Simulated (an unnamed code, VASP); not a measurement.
# Two plane-wave programs on Ba

File INCAR:

```
ALGO = Normal ; EDIFF = 1E-6
ENCUT = 520 ; GGA = CA
ISIF = 2 ; ISMEAR = -1
LASPH = True ; LCHARG = False
LREAL = False ; LWAVE = False
NBANDS = 11 ; NELM = 80
PREC = Accurate ; SIGMA = 0.2
```

File KPOINTS:

```
k-points
0
Gamma
  9 9 9
```

POSCAR

```
Ba
1.0
   -2.3789385306      2.3789385306      2.3789385306
    2.3789385306     -2.3789385306      2.3789385306
    2.3789385306      2.3789385306     -2.3789385306
Ba
1
Direct
    0.0000000000      0.0000000000      0.0000000000
```

Input for the unnamed code:

```yaml
crystal:
  lattice:
    - [-2.3789385306, 2.3789385306, 2.3789385306]
    - [2.3789385306, -2.3789385306, 2.3789385306]
    - [2.3789385306, 2.3789385306, -2.3789385306]
  atoms:
    - { symbol: Ba, position: [0.0, 0.0, 0.0] }
hamiltonian:
  xc: lda
  pseudopotentials:
    kind: paw
    paw:
      Ba: "pseudopotentials/Ba.paw"
basis:
  ecutwfc: 420
  fft_grid_basis: typed
kpoints:
  mp_grid: { grid: [9, 9, 9], shift: [0, 0, 0] }
magnetization:
  spin_polarized: false
scf:
  occupations: { method: fermi_dirac, width: 0.2 }
  lower_state_search: "off"
output:
  stress: true
```

Alike in both runs: task single point; functional LDA; k mesh 9 × 9 × 9; occupations fermi-dirac, width 0.2 eV; no spin polarisation.

|  | VASP | unnamed code |
| --- | --- | --- |
| version | VASP 6.6.1 | unnamed code |
| potentials or method | VASP PAW LDA potentials, release 64 (Ba_sv), cutoff 520 eV | plane waves (420 eV) with PAW, scalar-relativistic |
| valence electrons in the cell | 10 | 10 |

```tsv
	VASP	unnamed code	unnamed code less VASP
pressure (GPa)	0.2	0.1	-0.10
```

LDA's correlation is that of Perdew and Zunger in VASP and of Perdew and Wang (1992) in the unnamed code.

Neither program's run includes spin-orbit coupling.

How long it took:

|  | unnamed code | VASP |
| --- | --- | --- |
| wall time | 0.75 s | not given |
| run on | 2 threads | 1 core |
| processor | Arm Neoverse V1 | Intel Xeon 8259CL |
| launch command | `dft run input.yaml --threads 2 --pin off --max-ram 5120MiB --backend cpu --events-out ev --progress --plain --runs-dir out` | `mpirun -np 1 vasp_std > vasp.out` |

Each run was timed once on a shared host, so it is rough. A time includes anything else that the run computed. The unnamed code was a development build. These times show the scale of the cost.
